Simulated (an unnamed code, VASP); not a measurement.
## Two plane-wave programs on CaS

The input INCAR:

```
SYSTEM = CaS
PREC = Accurate ; ENCUT = 500
EDIFF = 1E-7 ; ISMEAR = 0
SIGMA = 0.02 ; LREAL = .FALSE.
LASPH = .TRUE. ; NELM = 120
ALGO = Normal ; ISIF = 3
LWAVE = .FALSE. ; LCHARG = .FALSE.
GGA = PE ; IBRION = 2
NSW = 100 ; EDIFFG = -0.01
GGA_COMPAT = .FALSE. ; NELMIN = 4
```

The input KPOINTS:

```
regular mesh
0
G
  8 8 8
  0 0 0
```

File POSCAR:

```
CaS
1.0
    0.0000000000      2.8517888031      2.8517888031
    2.8517888031      0.0000000000      2.8517888031
    2.8517888031      2.8517888031      0.0000000000
Ca S
1 1
Direct
    0.5000000000      0.5000000000      0.5000000000
    0.0000000000      0.0000000000      0.0000000000
```

Input for the unnamed code:

```yaml
crystal:
  lattice:
    - [0.0, 2.8517888031, 2.8517888031]
    - [2.8517888031, 0.0, 2.8517888031]
    - [2.8517888031, 2.8517888031, 0.0]
  atoms:
    - { symbol: Ca, position: [0.5, 0.5, 0.5] }
    - { symbol: S, position: [0.0, 0.0, 0.0] }
basis:
  ecutwfc: 420
kpoints:
  mp_grid: { grid: [8, 8, 8] }
hamiltonian:
  xc: pbe
scf:
  occupations: { method: gaussian, width: 0.02 }
output:
  forces: true
  stress: true
  eigenvalues: true
relax:
  adjacent_minimum: "off"
  f_tol: 0.01
  max_steps: 80
  cell: { stress_tol: 0.05 }
```

Change from the starting cell: the structure that the rattled cell fell into.

Alike in both runs: task relaxation of cell and atoms; functional PBE; k mesh 8 × 8 × 8; occupations gaussian, width 0.02 eV; no spin polarisation.

```csv
,VASP,unnamed code
version,VASP 6.6.1,unnamed code
potentials or method,"VASP PAW PBE potentials, release 64 (Ca_sv, S), cutoff 500 eV","scalar-relativistic, plane waves, PAW"
valence electrons in the cell,16,16
```

|  | VASP | unnamed code | unnamed code less VASP |
| --- | --- | --- | --- |
| gap on the k mesh at the Fermi level, each at its own relaxed structure (eV) | 2.38 | 2.38 | -0.001 |
| relaxed volume (Å³/atom) | 23.35 | 23.29 | -0.057 |
| relaxed cell length with the largest relative difference (Å) | 4.042 | 4.039 | -0.0033 |

Run times:

- unnamed code: 4.6 s of wall time on 1 thread of an Arm Neoverse V1, started by `dft run input.yaml --threads 1 --pin off --max-ram 2048MiB --backend cpu --events-out ev --progress --plain --runs-dir out`.

Each run was timed once on a host shared with other jobs, which can slow it. The unnamed code's time covers its whole relaxation, of 4 steps. The unnamed code was a development build. These times show the scale of the cost.
